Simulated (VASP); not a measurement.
**Si3Sn: single point with r2SCAN**

Crystal: Si3Sn.

```
CELL_PARAMETERS angstrom
2.06361 1.19143 6.76378
-2.06361 1.19143 6.76378
0.00000 -2.38285 6.76378
ATOMIC_POSITIONS crystal
Si 0.00613 0.00613 0.00613
Si 0.49319 0.49319 0.49319
Si 0.37534 0.37534 0.37534
Sn 0.87533 0.87533 0.87533
```

```json
{"Program": "VASP 6.6.1", "Task": "single point", "Functional": "r2SCAN", "Potentials or basis": "VASP PAW PBE potentials, release 64 (Si, Sn_d)", "Cutoff": "520 eV", "k mesh": "6 × 6 × 6", "Occupations": "gaussian, width 0.01 eV", "Spin": "no spin polarisation", "Dipole correction": "no", "Further INCAR settings": "ALGO = Normal; EDIFF = 1e-06; NBANDS = 21"}
```

| Item | Value |
| --- | --- |
| Pressure | -4.1 GPa |
| Largest force | 0.127 eV/Å |
| Band gap on the k mesh | 0.39 eV |

Forces on the atoms (eV/Å):
```
Si   0.000  0.000 -0.044
Si   0.000  0.000  0.044
Si   0.000  0.000  0.127
Sn   0.000  0.000 -0.127
```

Stress tensor (GPa, compression positive):
```
-4.10  0.00  0.00
 0.00 -4.10  0.00
 0.00  0.00 -4.23
```

Levels at points of the mesh, in eV from the valence-band top:
```
           k point  band 11  band 12  band 13  band 14  band 15  band 16
(0.00, 0.00, 0.00)    -0.43     0.00     0.00     0.39     1.61     2.13
(0.50, 0.00, 0.00)    -3.56    -2.86    -1.97     0.89     2.01     3.97
(0.50, 0.50, 0.00)    -3.10    -1.53    -1.36     0.41     0.73     1.00
(0.50, 0.50, 0.50)    -1.63    -0.48    -0.48     0.50     2.00     2.79
```

It took 23 min on 1 thread of Intel Xeon 8259CL (shared host), peak memory 0.45 GiB.

Caveat: the cell stands under tension; the PAW data sets were made with another functional, which shifts forces and pressure a little; spin-orbit coupling is left out, which moves the levels of the heavy elements. A k mesh can miss the band edges.
